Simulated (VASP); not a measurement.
AlGaN2, 4 atoms in the cell. It takes space group P-4m2 (No. 115, tetragonal). Conventional cell: a = 3.196 Å, b = 3.196 Å, c = 4.424 Å, α = 90.00°, β = 90.00°, γ = 90.00°. Within 2.5 Å of Al (site symmetry -4m2) lie 4 N at 1.91 Å. Within 2.6 Å of Ga (site symmetry -4m2) lie 4 N at 1.97 Å. N (site symmetry 2mm) has 2 Al at 1.91 Å and 2 Ga at 1.97 Å within 2.5 Å.  This cell differs from its parent crystal: strain +0.0175 x Voigt [1, 1, 0, 0, 0, 0].

| Quantity | Value |
| --- | --- |
| Program | VASP 6.6.1 |
| Task | single point |
| Functional | r2SCAN |
| Potentials or basis | VASP PAW PBE potentials, release 64 (Al, Ga_d, N_h) |
| Cutoff | 1460 eV |
| k mesh | 8 × 8 × 6 |
| Occupations | gaussian, width 0.05 eV |
| Spin | no spin polarisation |
| Dipole correction | no |
| Further INCAR settings | ALGO = Normal; EDIFF = 1e-06; NBANDS = 21 |

Potentials or basis: VASP PAW PBE potentials, release 64 (Al, Ga_d, N_h).

Run with:

```bash
$ cat potpaw_PBE.64/Al/POTCAR potpaw_PBE.64/Ga_d/POTCAR potpaw_PBE.64/N_h/POTCAR > POTCAR
$ cp INCAR.step1 INCAR
$ mpirun -np 1 vasp_std > vasp.out
$ cp INCAR.step2 INCAR
$ mpirun -np 1 vasp_std > vasp.out
```

Hardware: 1 thread of AMD EPYC 9R45 96-Core Processor (Zen 5), with other jobs on the host.

**Question.** How long does it take, and how much memory?

**Answer.** Run time: 6.2 min on 1 thread of AMD EPYC 9R45 96-Core Processor (Zen 5), with other jobs on the host, peak memory 0.48 GiB. Counts: k points 60.
